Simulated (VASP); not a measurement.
A run of VASP 6.6.1 is set up as follows.

Contents of INCAR:

```
SYSTEM = Fe
PREC = Accurate
ENCUT = 600
EDIFF = 1E-7
ISMEAR = -1
SIGMA = 0.1
LREAL = .False.
LASPH = .True.
NELM = 120
ALGO = Normal
ISIF = 3
LWAVE = .False.
LCHARG = .False.
GGA = PE
IBRION = 2
NSW = 80
EDIFFG = -0.01
GGA_COMPAT = .False.
NELMIN = 4
```

KPOINTS

```
regular mesh
0
Gamma
  6 6 4
  0 0 0
```

POSCAR

```
Fe
1.0
    1.2557558180     -2.1750328787      0.0000000000
    1.2557558180      2.1750328787      0.0000000000
    0.0000000000      0.0000000000      4.0456540052
Fe
2
Direct
    0.3333333333      0.6666666667      0.2500000000
    0.6666666667      0.3333333333      0.7500000000
```

Potentials or basis: VASP PAW PBE potentials, release 64 (Fe).

Command:

```console
$ cat potpaw_PBE.64/Fe/POTCAR > POTCAR
$ mpirun -np 1 vasp_std > vasp.out
```

Task: What does it give for the band gap on the k mesh?

Result: Zero (bands 8 and 9 overlap by 1.66 eV).

Task: Estimate the relaxed volume.

Result: 10.21 Å³/atom.

Task: Predict the relaxed cell.

Result: a = 2.467 Å, b = 2.467 Å, c = 3.877 Å, α = 90.00°, β = 90.00°, γ = 120.00°.

Step by step:
| step | energy change (eV) | largest force (eV/Å) | pressure (GPa) | volume (Å³) |
| --- | --- | --- | --- | --- |
| 1 | 0.0000 | 0.0000 | -18.62 | 22.10 |
| 2 | 0.1445 | 0.0000 | 42.23 | 18.24 |
| 3 | -0.1129 | 0.0000 | -0.13 | 20.43 |
| 4 | -0.1130 | 0.0000 | 0.42 | 20.40 |
| 5 | -0.1130 | 0.0000 | 0.89 | 20.36 |
| 6 | -0.1155 | 0.0000 | 0.41 | 20.40 |
| 7 | -0.1157 | 0.0000 | 0.48 | 20.39 |
| 8 | -0.1156 | 0.0000 | -0.59 | 20.47 |
| 9 | -0.1157 | 0.0000 | 0.03 | 20.43 |

Caveat: the k points lie up to 0.49 Å⁻¹ apart in the final cell, too coarse for converged energies and pressures of a metal; the run has no spin polarisation. Spin polarisation is off, so any magnetic state and its effect on volume and gap are missing.

The PBE cell relaxation behind this (2 atoms in its input) took 24 s (wall time) on one MPI rank of Intel Xeon 6975P-C (Granite Rapids). The host was shared with other jobs.
